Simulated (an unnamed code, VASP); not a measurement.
One calculation of OsPd3, two programs

POSCAR

```
OsPd3
1.0
    3.7980409339      0.0000000000      0.0000000000
    0.0000000000      3.7980409339      0.0000000000
    0.0000000000      0.0000000000      3.7980409339
Pd Os
3 1
Direct
    0.0000000000      0.5000000000      0.5000000000
    0.5000000000      0.0000000000      0.5000000000
    0.5000000000      0.5000000000      0.0000000000
    0.0000000000      0.0000000000      0.0000000000
```

The input INCAR.step1:

```
PREC = Accurate
ENCUT = 520
ISMEAR = 0
SIGMA = 0.1
LREAL = F
LASPH = T
NELM = 80
NBANDS = 27
GGA = PE
ALGO = Normal
EDIFF = 1E-4
LWAVE = T
LCHARG = F
```

INCAR.step2

```
PREC = Accurate
ENCUT = 520
EDIFF = 1E-6
ISMEAR = 0
SIGMA = 0.1
LREAL = F
LASPH = T
NELM = 80
ALGO = Normal
ISIF = 2
LWAVE = F
LCHARG = F
METAGGA = R2SCAN
LMIXTAU = T
NBANDS = 27
ISTART = 1
```

Contents of KPOINTS:

```
regular mesh
0
Gamma
  6 6 6
```

Input for the unnamed code:

```yaml
crystal:
  lattice:
    - [3.7980409339, 0.0, 0.0]
    - [0.0, 3.7980409339, 0.0]
    - [0.0, 0.0, 3.7980409339]
  atoms:
    - { symbol: Pd, position: [0.0, 0.5, 0.5] }
    - { symbol: Pd, position: [0.5, 0.0, 0.5] }
    - { symbol: Pd, position: [0.5, 0.5, 0.0] }
    - { symbol: Os, position: [0.0, 0.0, 0.0] }
basis:
  ecutwfc: 500
kpoints:
  mp_grid: { grid: [6, 6, 6] }
hamiltonian:
  xc: r2scan
scf:
  occupations: { method: gaussian, width: 0.1 }
  lower_state_search: "off"
output:
  forces: true
  stress: true
  eigenvalues: true
```

Alike in both runs: task single point; functional r2SCAN; k mesh 6 × 6 × 6; occupations gaussian, width 0.1 eV; no spin polarisation.

```csv
,VASP,unnamed code
version,VASP 6.6.1,unnamed code
potentials or method,"VASP PAW PBE potentials, release 64 (Pd, Os)","scalar-relativistic, plane waves, PAW"
plane-wave cutoff (eV),520,500
valence electrons in the cell,38,70
```

The unnamed code gave:

* gap on the k mesh at the Fermi level (eV): none
* pressure (GPa): 17.4

**Question.** Estimate VASP's values.

**Answer.** gap on the k mesh at the Fermi level (eV): none; pressure (GPa): 18.6.

VASP's potentials were made for PBE, not for r2SCAN. A gap of «none» marks a metal or a gap that the smearing closes. VASP's potentials hold 38 valence electrons a cell and the unnamed code's 70, so a difference there can come from the potentials and not from the codes.

Neither program's run includes spin-orbit coupling.

How long it took:

|  | unnamed code | VASP |
| --- | --- | --- |
| wall time | 5.3 s | not given |
| run on | 1 thread | 1 core |
| processor | AMD EPYC 7B13 (Zen 3) | Intel Xeon 6975P-C (Granite Rapids) |
| launch command | `dft run input.yaml --threads 1 --pin off --max-ram 2560MiB --backend cpu --events-out ev --progress --plain --runs-dir out` | `mpirun -np 1 vasp_std > vasp.out` |

Each time is that of a single run on a shared host, so it is rough. A time includes anything else that the run computed. The unnamed code was a development build.
